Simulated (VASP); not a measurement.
# Cu in VASP: notebook

The runs below take Cu through single point, with r2SCAN.

Program: VASP 6.6.1. These are calculated values, not measurements. Logs are shortened: lines on timing, memory, paths and dates and some standing lists are left out, and cuts for length are marked.

### Step 1. The cell of the first run

Symmetry: I4/mmm, No. 139, tetragonal system. The conventional cell has a = 2.886 Å, b = 2.886 Å, c = 2.752 Å, α = 90.00°, β = 90.00°, γ = 90.00°. Within 3.2 Å of Cu (site symmetry 4/mmm) lie 14 Cu at 2.46 to 2.89 Å.

### Step 2. Single point, r2SCAN

POSCAR

```
Cu
1.0
   -1.4427933200      1.4427933200      1.3760814500
    1.4427933200     -1.4427933200      1.3760814500
    1.4427933200      1.4427933200     -1.3760814500
Cu
1
Direct
    0.0000000000      0.0000000000      0.0000000000
```

INCAR.step1

```
ALGO = Normal ; EDIFF = 1E-4
ENCUT = 520 ; GGA = PE
ISMEAR = 0 ; LASPH = True
LCHARG = False ; LREAL = False
LWAVE = True ; NBANDS = 12
NELM = 80 ; PREC = Accurate
SIGMA = 0.1
```

INCAR.step2

```
ALGO = Normal ; EDIFF = 1E-6
ENCUT = 520 ; ISIF = 2
ISMEAR = 0 ; ISTART = 1
LASPH = True ; LCHARG = False
LMIXTAU = True ; LREAL = False
LWAVE = False ; METAGGA = R2SCAN
NBANDS = 12 ; NELM = 80
PREC = Accurate ; SIGMA = 0.1
```

KPOINTS

```
k-points
0
Gamma
  22 22 22
```

Potentials or basis: VASP PAW PBE potentials, release 64 (Cu).

Command:

```
cat potpaw_PBE.64/Cu/POTCAR > POTCAR
cp INCAR.step1 INCAR
mpirun -np 1 vasp_std > vasp.out
cp INCAR.step2 INCAR
mpirun -np 1 vasp_std > vasp.out
```

OUTCAR:

```text
EDIFF = 1E-6
   ENCUT = 520
   ISIF = 2
   ISMEAR = 0
   ISTART = 1
   LASPH = True
   LREAL = False
   METAGGA = R2SCAN
   NELM = 80
   PREC = Accurate

 ion  position               nearest neighbor table
   1  0.000  0.000  0.000-

  LATTYP: Found a body centered tetragonal cell.
 ALAT       =     2.8855866400
 C/A-ratio  =     0.9537620052

  Lattice vectors:

 A1 = (  -1.4427933200,   1.4427933200,   1.3760814500)
 A2 = (   1.4427933200,  -1.4427933200,   1.3760814500)
 A3 = (   1.4427933200,   1.4427933200,  -1.3760814500)

Analysis of symmetry for initial positions (statically):
=====================================================================
 Subroutine PRICEL returns:
 Original cell was already a primitive cell.

 Routine SETGRP: Setting up the symmetry group for a
 body centered tetragonal supercell.

 Subroutine GETGRP returns: Found 16 space group operations
 (whereof 16 operations were pure point group operations)
 out of a pool of 16 trial point group operations.

The static configuration has the point symmetry D_4h.

Analysis of symmetry for dynamics (positions and initial velocities):
=====================================================================
 Subroutine PRICEL returns:
 Original cell was already a primitive cell.

 Routine SETGRP: Setting up the symmetry group for a
 body centered tetragonal supercell.

 Subroutine GETGRP returns: Found 16 space group operations
 (whereof 16 operations were pure point group operations)
 out of a pool of 16 trial point group operations.

The dynamic configuration has the point symmetry D_4h.

 Subroutine INISYM returns: Found 16 space group operations
 (whereof 16 operations are pure point group operations),
 and found     1 'primitive' translations

----------------------------------------------------------------------------------------

                                     Primitive cell

  volume of cell :      11.4581

  direct lattice vectors                    reciprocal lattice vectors
    -1.442793320  1.442793320  1.376081450     0.000000000  0.346549983  0.363350585
     1.442793320 -1.442793320  1.376081450     0.346549983  0.000000000  0.363350585
     1.442793320  1.442793320 -1.376081450     0.346549983  0.346549983  0.000000000

  length of vectors
     2.461078074  2.461078074  2.461078074     0.502116060  0.502116060  0.490095685

  position of ions in fractional coordinates (direct lattice)
     0.000000000  0.000000000  0.000000000

  ion indices of the primitive-cell ions
   primitive index   ion index
                 1           1

----------------------------------------------------------------------------------------

 KPOINTS: k-points

Automatic generation of k-mesh.
 Grid dimensions read from file:
 generate k-points for:   22   22   22

 Generating k-lattice:

  Cartesian coordinates                     Fractional coordinates (reciprocal lattice)
     0.000000000  0.015752272  0.016515936     0.045454545 -0.000000000  0.000000000
     0.015752272  0.000000000  0.016515936    -0.000000000  0.045454545  0.000000000
     0.015752272  0.015752272  0.000000000     0.000000000  0.000000000  0.045454545

  Length of vectors
     0.022823457  0.022823457  0.022277077

  Shift w.r.t. Gamma in fractional coordinates (k-lattice)
     0.000000000  0.000000000  0.000000000

 Subroutine IBZKPT returns following result:
 ===========================================

 Found    834 irreducible k-points:

 Following reciprocal coordinates:
            Coordinates               Weight
  0.000000  0.000000  0.000000      1.000000
  0.045455 -0.000000  0.000000      8.000000
  0.090909 -0.000000  0.000000      8.000000
  0.136364  0.000000  0.000000      8.000000
  0.181818 -0.000000  0.000000      8.000000
  0.227273  0.000000 -0.000000      8.000000
[... 16 lines left out ...]
  0.500000  0.045455  0.000000     16.000000
 -0.454545  0.045455  0.000000     16.000000
 [... further k-points ...]
   k-points           NKPTS =    834   k-points in BZ     NKDIM =    834   number of bands    NBANDS=     12
   number of dos      NEDOS =    301   number of ions     NIONS =      1
   total plane-waves  NPLWV =   5832
   dimension x,y,z NGX =    18 NGY =   18 NGZ =   18
   dimension x,y,z NGXF=    36 NGYF=   36 NGZF=   36
   ions per type =               1
   NGX,Y,Z   is equivalent  to a cutoff of  12.16, 12.16, 12.16 a.u.
   NGXF,Y,Z  is equivalent  to a cutoff of  24.32, 24.32, 24.32 a.u.
 SYSTEM =  unknown system
   PREC   = accura    normal or accurate (medium, high low for compatibility)
   ISTART =      1    job   : 0-new  1-cont  2-samecut
   ICHARG =      0    charge: 1-file 2-atom 10-const
   ISPIN  =      1    spin polarized calculation?
   LNONCOLLINEAR =      F non collinear calculations
   LSORBIT =      F    spin-orbit coupling
   LASPH  =      T    aspherical Exc in radial PAW
   ENCUT  =  520.0 eV  38.22 Ry    6.18 a.u.   4.58  4.58  4.58*2*pi/ulx,y,z
   NELM   =     80;   NELMIN=  2; NELMDL=  0     # of ELM steps
   EDIFF  = 0.1E-05   stopping-criterion for ELM
   LREAL  =      F    real-space projection
   EDIFFG = 0.1E-04   stopping-criterion for IOM
   NSW    =      0    number of steps for IOM
   IBRION =     -1    ionic relax: 0-MD 1-quasi-New 2-CG
   NFREE  =      0    steps in history (QN), initial steepest desc. (CG)
   ISIF   =      2    stress and relaxation
   ISYM   =      2    0-nonsym 1-usesym 2-fastsym
   POTIM  = 0.5000    time-step for ionic-motion
   TEBEG  =    0.0;   TEEND  =   0.0 temperature during run
   PSTRESS=    0.0 pullay stress
   NELECT =      11.0000    total number of electrons
   NUPDOWN=      -1.0000    fix difference up-down
   EMIN   =  10.00;   EMAX   =-10.00  energy-range for DOS
   EFERMI =   0.00;   METHOD = LEGACY
   ISMEAR =     0;   SIGMA  =   0.10  broadening in eV -4-tet -1-fermi 0-gaus
   EFERMI_NEDOS =   21; number of points for ismear=-14 and -15
   IALGO  =     38    algorithm
   IMIX   =      4    mixing-type and parameters
     AMIX     =   0.40;   BMIX     =  1.00
     AMIX_MAG =   1.60;   BMIX_MAG =  1.00
  volume/ion in A,a.u.               =      11.46        77.32
  Fermi-wavevector in a.u.,A,eV,Ry     =   1.614984  3.051878 35.486359  2.608174
  Thomas-Fermi vector in A             =   2.709805
   LORBIT       =      0    0 simple, 1 ext, 2 COOP (PROOUT), +10 PAW based schemes
   METAGGA = R2SCAN    functional components
   LHFCALC =     F    Hartree Fock is set to
   AEXX    =    0.0000 exact exchange contribution
   IVDW    =     0    specifies the selected vdW correction
   LEPSILON=     F    determine dielectric tensor
   LRPA    =     F    only Hartree local field effects (RPA)
 non-spin polarized calculation
 Gauss-broadening in eV      SIGMA  =   0.10
  energy-cutoff  :      520.00
  volume of cell :       11.46
 maximum number of plane-waves:       327
   NGX =  9   NGY =  9   NGZ =  9

 number of electron      10.9999998 magnetization

 Free energy of the ion-electron system (eV)
  ---------------------------------------------------
  ext. energy  EPLUGINS =         0.00000000
  ---------------------------------------------------
  free energy    TOTEN  =       -10.79019496 eV

  energy without entropy =      -10.78805954  energy(sigma->0) =      -10.78912725

 E-fermi :   7.7763     XC(G=0): -13.9537

 val. band max:        7.7698124685   @ k =   0.5000   0.1818   0.1364
 cond. band min:       7.7816030808   @ k =   0.2273   0.1364   0.1364
 fundamental gap:      0.0117906123
 Fermi energy:         7.7762880613

 k-point     1 :       0.0000    0.0000    0.0000
  band No.  band energies     occupation
      1      -2.1312      2.00000
      2       4.3381      2.00000
      3       4.5317      2.00000
      4       4.5320      2.00000
      5       5.4028      2.00000
      6       5.6064      2.00000
      7      33.6235      0.00000
      8      33.6236      0.00000
      9      34.9403      0.00000
     10      37.9191      0.00000
     11      38.0970      0.00000
     12      38.0971      0.00000

 k-point     2 :       0.0455   -0.0000    0.0000
  band No.  band energies     occupation
      1      -2.0449      2.00000
      2       4.3450      2.00000
      3       4.5297      2.00000
      4       4.5405      2.00000
      5       5.4029      2.00000
      6       5.5936      2.00000
      7      33.1008      0.00000
      8      33.3877      0.00000
      9      34.2592      0.00000
     10      36.7429      0.00000
     11      37.0179      0.00000
     12      37.4334      0.00000

 k-point     3 :       0.0909   -0.0000    0.0000
  band No.  band energies     occupation
      1      -1.7883      2.00000
      2       4.3343      2.00000
      3       4.5205      2.00000
      4       4.5980      2.00000
      5       5.4024      2.00000
      6       5.5623      2.00000
      7      31.3491      0.00000
      8      32.8253      0.00000
      9      32.9978      0.00000
     10      35.1587      0.00000
     11      36.0762      0.00000
     12      37.0723      0.00000

 k-point     4 :       0.1364    0.0000    0.0000
  band No.  band energies     occupation
      1      -1.3678      2.00000
      2       4.2757      2.00000
      3       4.4975      2.00000
      4       4.7338      2.00000
      5       5.3997      2.00000
      6       5.5316      2.00000
      7      28.9107      0.00000
      8      31.7478      0.00000
      9      32.1267      0.00000
     10      33.6600      0.00000
     11      35.2717      0.00000
     12      37.3391      0.00000

 k-point     5 :       0.1818   -0.0000    0.0000
  band No.  band energies     occupation
      1      -0.7968      2.00000
      2       4.1835      2.00000
      3       4.4584      2.00000
      4       4.9319      2.00000
      5       5.3968      2.00000
      6       5.5204      2.00000
      7      26.3358      0.00000
      8      30.5242      0.00000
      9      31.3095      0.00000
     10      32.3956      0.00000
     11      34.6256      0.00000
     12      37.9498      0.00000
[... 228 lines left out ...]
      1       2.3823      2.00000
      2       3.6591      2.00000
      3       5.4017      2.00000
      4       5.6512      2.00000
      5       5.9732      2.00000
      6       6.7980      2.00000
      7      14.0266      0.00000
      8      25.3967      0.00000
      9      26.2690      0.00000
     10      30.5741      0.00000
     11      33.7334      0.00000
     12      42.0303      0.00000

 k-point    22 :       0.4545    0.0455   -0.0000
  band No.  band energies     occupation
      1       2.4430      2.00000
      2       3.6288      2.00000
      3       5.4572      2.00000
      4       5.6664      2.00000
      5       6.1346      2.00000
      6       7.4185      2.00000
      7      12.8959      0.00000
      8      25.1439      0.00000
      9      26.0516      0.00000
     10      30.4999      0.00000
     11      33.7241      0.00000
     12      42.7531      0.00000

 k-point    23 :       0.5000    0.0455    0.0000
  band No.  band energies     occupation
      1       2.4415      2.00000
      2       3.6297      2.00000
      3       5.4838      2.00000
      4       5.6341      2.00000
      5       6.1329      2.00000
      6       7.4011      2.00000
      7      12.9278      0.00000
      8      25.0946      0.00000
      9      26.0754      0.00000
     10      30.5142      0.00000
     11      33.7561      0.00000
     12      43.2682      0.00000

 k-point    24 :      -0.4545    0.0455    0.0000
  band No.  band energies     occupation
      1       2.3766      2.00000
      2       3.6616      2.00000
      3       5.4951      2.00000
      4       5.5338      2.00000
      5       5.9669      2.00000
      6       6.7770      2.00000
      7      14.1003      0.00000
      8      25.2498      0.00000
      9      26.3380      0.00000
     10      30.6163      0.00000
     11      33.8313      0.00000
     12      43.5285      0.00000

 [... further k-points ...]

------------------------ aborting loop because EDIFF is reached ----------------------------------------

  FORCE on cell =-STRESS in cart. coord.  units (eV):
  Direction    XX          YY          ZZ          XY          YZ          ZX
  --------------------------------------------------------------------------------------
  -------------------------------------------------------------------------------------
  Total        0.0786201      0.0786201      0.0522808      0.0000000     -0.0000000      0.0000000
  in kB       10.9933919     10.9933919      7.3103896      0.0000000     -0.0000000      0.0000000
  external PRESSURE =       9.7657245 kB  Pullay stress =       0.0000000 kB

 VOLUME and BASIS-vectors are now :
 -----------------------------------------------------------------------------
  energy-cutoff  :      520.00
  volume of cell :       11.46
      direct lattice vectors                 reciprocal lattice vectors
    -1.442793320  1.442793320  1.376081450     0.000000000  0.346549983  0.363350585
     1.442793320 -1.442793320  1.376081450     0.346549983  0.000000000  0.363350585
     1.442793320  1.442793320 -1.376081450     0.346549983  0.346549983  0.000000000

 POSITION                                       TOTAL-FORCE (eV/Angst)
 -----------------------------------------------------------------------------------
      0.00000      0.00000      0.00000         0.000000      0.000000      0.000000
 -----------------------------------------------------------------------------------
    total drift:                                0.000000      0.000000      0.000000

  FREE ENERGIE OF THE ION-ELECTRON SYSTEM (eV)
  ---------------------------------------------------
  free  energy   TOTEN  =       -10.7901949600 eV

  energy  without entropy=      -10.7880595372  energy(sigma->0) =      -10.78912725
```

Wall time 4.1 min (1 thread of Intel Xeon Platinum 8488C (Sapphire Rapids), shared host); peak memory 0.22 GiB.

What came out:

```
Free energy            : -10.7902 eV
Pressure               : 1.0 GPa
Band gap on the k mesh : zero (an odd number of electrons rules out a gap without spin polarisation)
```

Levels at points of the mesh, in eV from the Fermi level:
```
           k point  band 4  band 5  band 6  band 7  band 8  band 9
(0.00, 0.00, 0.00)   -3.24   -2.37   -2.17   25.85   25.85   27.16
(0.50, 0.00, 0.00)   -2.06   -1.46   -0.55    4.95   18.12   18.40
(0.50, 0.50, 0.00)   -2.20   -1.49   -0.94    4.40   19.40   19.88
(0.50, 0.50, 0.50)   -1.67   -1.61    8.17    8.18   10.11   13.71
```

Caveat: the PAW data sets were made with another functional, which shifts forces and pressure a little.

### Step 3. Single point, r2SCAN

POSCAR is that of step 2.

INCAR.step1

```
SYSTEM = Cu
PREC = Accurate ; ENCUT = 520
ISMEAR = 0 ; SIGMA = 0.1
LREAL = .False. ; LASPH = .True.
NELM = 100 ; NBANDS = 12
GGA = PE ; ALGO = Normal
EDIFF = 1E-4 ; LWAVE = .True.
LCHARG = .False.
```

INCAR.step2

```
SYSTEM = Cu
PREC = Accurate ; ENCUT = 520
EDIFF = 1E-7 ; ISMEAR = 0
SIGMA = 0.1 ; LREAL = .False.
LASPH = .True. ; NELM = 100
ALGO = Normal ; ISIF = 2
LWAVE = .False. ; LCHARG = .False.
METAGGA = R2SCAN ; LMIXTAU = .True.
NBANDS = 12 ; ISTART = 1
```

KPOINTS

```
regular mesh
0
Gamma
  26 26 26
  0 0 0
```

Potentials or basis: VASP PAW PBE potentials, release 64 (Cu).

Command:

```
cat potpaw_PBE.64/Cu/POTCAR > POTCAR
cp INCAR.step1 INCAR
mpirun -np 1 vasp_std > vasp.out
cp INCAR.step2 INCAR
mpirun -np 1 vasp_std > vasp.out
```

It took 6.2 min on 1 thread of Intel Xeon Platinum 8488C (Sapphire Rapids), shared host; peak memory 0.28 GiB.

Results (log left out):

```yaml
Free_energy: -10.7907 eV
Pressure: 0.9 GPa
Band_gap_on_the_k_mesh: zero (an odd number of electrons rules out a gap without spin polarisation)
```

Levels at points of the mesh, in eV from the Fermi level:
```tsv
k point	band 3	band 4	band 5	band 6	band 7	band 8	band 9	band 10
(0.00, 0.00, 0.00)	-3.24	-3.24	-2.37	-2.17	25.85	25.85	27.17	30.15
(0.50, 0.00, 0.00)	-2.28	-2.05	-1.46	-0.55	4.95	18.13	18.40	22.13
(0.50, 0.50, 0.00)	-2.43	-2.20	-1.49	-0.94	4.41	19.40	19.89	23.37
(0.50, 0.50, 0.50)	-1.66	-1.66	-1.60	8.18	8.18	10.11	13.72	14.43
```

Caveat: the PAW data sets were made with another functional, which shifts forces and pressure a little.

### Step 4. Single point, r2SCAN (the cell strained at random)

POSCAR

```
Cu
1.0
   -1.4471553690      1.4337440392      1.3601266570
    1.4472463215     -1.4399025159      1.3666790560
    1.4638359032      1.4565830501     -1.3665836942
Cu
1
Direct
   -0.0017728543     -0.0219278576      0.0249258529
```

INCAR.step1

```
SYSTEM = Cu
  PREC = Accurate
  ENCUT = 520
  ISMEAR = 0
  SIGMA = 0.1
  LREAL = .False.
  LASPH = .True.
  NELM = 100
  NBANDS = 12
  GGA = PE
  ALGO = Normal
  EDIFF = 1E-4
  LWAVE = .True.
  LCHARG = .False.
```

INCAR.step2

```
SYSTEM = Cu
  PREC = Accurate
  ENCUT = 520
  EDIFF = 1E-6
  ISMEAR = 0
  SIGMA = 0.1
  LREAL = .False.
  LASPH = .True.
  NELM = 100
  ALGO = Normal
  ISIF = 2
  LWAVE = .False.
  LCHARG = .False.
  METAGGA = R2SCAN
  LMIXTAU = .True.
  NBANDS = 12
  ISTART = 1
```

KPOINTS

```
Automatic mesh
0
Gamma
  14 14 14
  0 0 0
```

Command:

```
cat potpaw_PBE.64/Cu/POTCAR > POTCAR
cp INCAR.step1 INCAR
mpirun -np 1 vasp_std > vasp.out
cp INCAR.step2 INCAR
mpirun -np 1 vasp_std > vasp.out
```

It took 6.5 min on 1 thread of Intel Xeon Platinum 8488C (Sapphire Rapids), shared host; peak memory 0.28 GiB.

The run converged. Its results:

| Property | Result |
| --- | --- |
| Free energy | -10.7845 eV |
| Pressure | 0.8 GPa |
| Band gap on the k mesh | zero (an odd number of electrons rules out a gap without spin polarisation) |

Stress tensor (GPa, compression positive):
```
 0.99 -1.03  0.00
-1.03  1.03  0.30
 0.00  0.30  0.29
```

Levels at points of the mesh, in eV from the Fermi level:
```csv
k point,band 3,band 4,band 5,band 6,band 7,band 8
"(0.00, 0.00, 0.00)",-3.27,-3.19,-2.43,-2.16,25.35,25.89
"(0.50, 0.00, 0.00)",-2.29,-2.04,-1.47,-0.45,5.08,17.73
"(0.00, 0.50, 0.00)",-2.32,-2.04,-1.48,-0.55,4.95,17.88
"(0.50, 0.50, 0.00)",-2.51,-2.26,-1.50,-0.93,4.41,19.56
"(0.00, 0.00, 0.50)",-2.49,-2.21,-1.53,-1.11,4.15,19.73
"(0.50, 0.00, 0.50)",-2.32,-2.04,-1.48,-0.54,4.96,18.03
"(0.00, 0.50, 0.50)",-2.28,-2.03,-1.48,-0.53,4.98,17.81
"(0.50, 0.50, 0.50)",-1.71,-1.66,-1.61,7.83,8.12,10.51
```

Caveat: the cell differs from its parent crystal (the cell strained at random); the PAW data sets were made with another functional, which shifts forces and pressure a little.

### Step 5. Overview

```tsv
cell	k mesh	gap on the mesh (eV)	pressure (GPa)
a = 2.461 Å, angles 108.2, 108.2, 112.0°, 1 atom	22 × 22 × 22	none	1.0
a = 2.461 Å, angles 108.2, 108.2, 112.0°, 1 atom	26 × 26 × 26	none	0.9
a = 2.449, b = 2.457, c = 2.476 Å, angles 107.7, 108.1, 112.5°, 1 atom	14 × 14 × 14	none	0.8
```

Alike in all rows: task single point; level r2SCAN; potentials or basis VASP PAW PBE potentials, release 64 (Cu); no spin polarisation; cutoff (eV) 520; smearing gaussian 0.1 eV.

Caveats: the PAW data sets were made with another functional, which shifts forces and pressure a little.

Absolute energies hang on the potentials; compare differences alone.
